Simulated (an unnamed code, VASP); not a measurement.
**CsPbBr3: VASP beside the unnamed code**

The input POSCAR:

```
CsPbBr3
1.0
    5.8037141275      0.0000000000      0.0000000000
    0.0000000000      5.8037141275      0.0000000000
    0.0000000000      0.0000000000      5.8037141275
Cs Pb Br
1 1 3
Direct
    0.0000000000      0.0000000000      0.0000000000
    0.5000000000      0.5000000000      0.5000000000
    0.0000000000      0.5000000000      0.5000000000
    0.5000000000      0.0000000000      0.5000000000
    0.5000000000      0.5000000000      0.0000000000
```

File INCAR.step1:

```
SYSTEM = CsPbBr3
  PREC = Accurate
  ENCUT = 520
  ISMEAR = 0
  SIGMA = 0.02
  LREAL = .False.
  LASPH = .True.
  NELM = 60
  NBANDS = 30
  GGA = PE
  ALGO = Normal
  EDIFF = 1E-4
  LWAVE = .True.
  LCHARG = .False.
```

Contents of INCAR.step2:

```
SYSTEM = CsPbBr3
  PREC = Accurate
  ENCUT = 520
  EDIFF = 1E-6
  ISMEAR = 0
  SIGMA = 0.02
  LREAL = .False.
  LASPH = .True.
  NELM = 60
  ALGO = Normal
  ISIF = 2
  LWAVE = .False.
  LCHARG = .False.
  METAGGA = R2SCAN
  LMIXTAU = .True.
  NBANDS = 30
  ISTART = 1
```

Contents of KPOINTS:

```
Automatic mesh
0
Gamma
  6 6 6
  0 0 0
```

Input for the unnamed code:

```yaml
crystal:
  lattice:
    - [5.8037141275, 0.0, 0.0]
    - [0.0, 5.8037141275, 0.0]
    - [0.0, 0.0, 5.8037141275]
  atoms:
    - { symbol: Cs, position: [0.0, 0.0, 0.0] }
    - { symbol: Pb, position: [0.5, 0.5, 0.5] }
    - { symbol: Br, position: [0.0, 0.5, 0.5] }
    - { symbol: Br, position: [0.5, 0.0, 0.5] }
    - { symbol: Br, position: [0.5, 0.5, 0.0] }
basis:
  ecutwfc: 500
kpoints:
  mp_grid: { grid: [6, 6, 6] }
  band_path:
    path:
      - [[0.0, 0.0, 0.0], [0.0, 0.5, 0.0], [0.5, 0.5, 0.0], [0.0, 0.0, 0.0], [0.5, 0.5, 0.5], [0.0, 0.5, 0.0]]
      - [[0.5, 0.5, 0.5], [0.5, 0.5, 0.0]]
    npoints: 12
hamiltonian:
  xc: r2scan
scf:
  occupations: { method: gaussian, width: 0.02 }
  n_extra_bands: 6
output:
  forces: true
  stress: true
  eigenvalues: true
```

Alike in both runs: task single point; functional r2SCAN; k mesh 6 × 6 × 6; occupations gaussian, width 0.02 eV; no spin polarisation.

|  | VASP | unnamed code |
| --- | --- | --- |
| version | VASP 6.6.1 | unnamed code |
| potentials or method | VASP PAW PBE potentials, release 64 (Cs_sv, Pb_d, Br) | scalar-relativistic, plane waves, PAW |
| plane-wave cutoff (eV) | 520 | 500 |
| valence electrons in the cell | 44 | 44 |

```csv
,VASP,unnamed code,unnamed code less VASP
gap on the k mesh at the Fermi level (eV),1.74,1.73,-0.014
least direct gap on the mesh (eV),1.74,1.73,-0.014
pressure (GPa),1.7,1.7,-0.01
```

VASP's potentials were made for PBE, not for r2SCAN. The functional is the same, so the differences come from potentials, cutoffs and numerics.

Spin-orbit coupling is off throughout.

Time and hardware:

- unnamed code: 17 s of wall time on 4 threads of an Intel Xeon at 2.5 GHz (Skylake/Cascade Lake), started by `dft run input.yaml --threads 4 --pin off --max-ram 10240MiB --backend cpu --events-out ev --progress --plain --runs-dir out`.

Each run was timed once on a host shared with other jobs, which can slow it. A run may also have computed things that aren't shown. The unnamed code was a development build.
